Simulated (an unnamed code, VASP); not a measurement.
## Two plane-wave programs on In8O11

File INCAR:

```
PREC = Accurate
ENCUT = 600
EDIFF = 1E-7
ISMEAR = 0
SIGMA = 0.1
LREAL = F
LASPH = T
NELM = 120
ALGO = Normal
ISIF = 3
LWAVE = F
LCHARG = F
GGA = PE
IBRION = 2
NSW = 45
EDIFFG = -0.04
ISYM = 0
GGA_COMPAT = F
NELMIN = 4
```

Contents of KPOINTS:

```
Automatic mesh
0
Gamma
  3 3 2
```

File POSCAR:

```
In8O11
1.0
   -2.8277690336     -4.7418041663     -0.0510977543
   -2.8271811627      1.6323263081      4.9088857681
   -5.6661450920      3.1152624195     -4.8666900004
In O
8 11
Direct
    0.4999883830      0.2108418863      0.1467558640
    0.0251523836      0.7186024473      0.6209689358
    0.4630654867      0.7695789071      0.3736742751
    0.0044434058      0.2904621008      0.8569786313
    0.5035901754      0.7875524528      0.8565606950
    0.9866126813      0.2630453259      0.3540155940
    0.5069352021      0.2151820045      0.6430926484
    0.9855958317      0.7128469033      0.1298524833
    0.3433782862      0.8490075370      0.1066364860
    0.8612796836      0.3566482487      0.5985890578
    0.8542836598      0.6462150363      0.8907325573
    0.3470504396      0.1607542503      0.4011283876
    0.3044178552      0.5009594910      0.7514456930
    0.7854610431      0.9863634468      0.2528899218
    0.6530353132      0.1492241941      0.9026746011
    0.1474185956      0.3582194623      0.1091404730
    0.6620125211      0.8595551534      0.6017992870
    0.7087737163      0.4997070769      0.2576125014
    0.2099967260      0.0031028148      0.7549893116
```

Input for the unnamed code:

```yaml
crystal:
  lattice:
    - [-2.8277690336, -4.7418041663, -0.0510977543]
    - [-2.8271811627, 1.6323263081, 4.9088857681]
    - [-5.666145092, 3.1152624195, -4.8666900004]
  atoms:
    - { symbol: In, position: [0.499988383, 0.2108418863, 0.146755864] }
    - { symbol: In, position: [0.0251523836, 0.7186024473, 0.6209689358] }
    - { symbol: In, position: [0.4630654867, 0.7695789071, 0.3736742751] }
    - { symbol: In, position: [0.0044434058, 0.2904621008, 0.8569786313] }
    - { symbol: In, position: [0.5035901754, 0.7875524528, 0.856560695] }
    - { symbol: In, position: [0.9866126813, 0.2630453259, 0.354015594] }
    - { symbol: In, position: [0.5069352021, 0.2151820045, 0.6430926484] }
    - { symbol: In, position: [0.9855958317, 0.7128469033, 0.1298524833] }
    - { symbol: O, position: [0.3433782862, 0.849007537, 0.106636486] }
    - { symbol: O, position: [0.8612796836, 0.3566482487, 0.5985890578] }
    - { symbol: O, position: [0.8542836598, 0.6462150363, 0.8907325573] }
    - { symbol: O, position: [0.3470504396, 0.1607542503, 0.4011283876] }
    - { symbol: O, position: [0.3044178552, 0.500959491, 0.751445693] }
    - { symbol: O, position: [0.7854610431, 0.9863634468, 0.2528899218] }
    - { symbol: O, position: [0.6530353132, 0.1492241941, 0.9026746011] }
    - { symbol: O, position: [0.1474185956, 0.3582194623, 0.109140473] }
    - { symbol: O, position: [0.6620125211, 0.8595551534, 0.601799287] }
    - { symbol: O, position: [0.7087737163, 0.4997070769, 0.2576125014] }
    - { symbol: O, position: [0.209996726, 0.0031028148, 0.7549893116] }
  symmetry: { detect: false }
basis:
  ecutwfc: 420
kpoints:
  mp_grid: { grid: [3, 3, 2] }
hamiltonian:
  xc: pbe
scf:
  occupations: { method: gaussian, width: 0.1 }
  lower_state_search: "off"
output:
  forces: true
  stress: true
  eigenvalues: true
relax:
  adjacent_minimum: "off"
  f_tol: 0.04
  max_steps: 25
  cell: { stress_tol: 0.3 }
```

Alike in both runs: task relaxation of cell and atoms; functional PBE; k mesh 3 × 3 × 2; occupations gaussian, width 0.1 eV; no spin polarisation.

|  | VASP | unnamed code |
| --- | --- | --- |
| version | VASP 6.6.1 | unnamed code |
| potentials or method | VASP PAW PBE potentials, release 64 (In_d, O) | scalar-relativistic, plane waves, PAW |
| plane-wave cutoff (eV) | 600 | 420 |
| valence electrons in the cell | 170 | 170 |

|  | VASP | unnamed code | unnamed code less VASP |
| --- | --- | --- | --- |
| gap on the k mesh at the Fermi level, each at its own relaxed structure (eV) | 0.68 | 0.73 | +0.040 |
| relaxed volume (Å³/atom) | 13.87 | 13.82 | -0.050 |
| relaxed length of the cell vector where the two differ most in proportion (Å) | 5.526 | 5.513 | -0.0132 |

Run times:

- unnamed code: 20 s of wall time on 4 threads of an Intel Xeon 6975P-C (Granite Rapids), started by `dft run input.yaml --threads 4 --pin off --max-ram 9216MiB --backend cpu --events-out ev --progress --plain --runs-dir out`.

Each run was timed once on a host shared with other jobs, which can slow it. The unnamed code's time covers its whole relaxation, of 3 steps. The unnamed code was a development build.
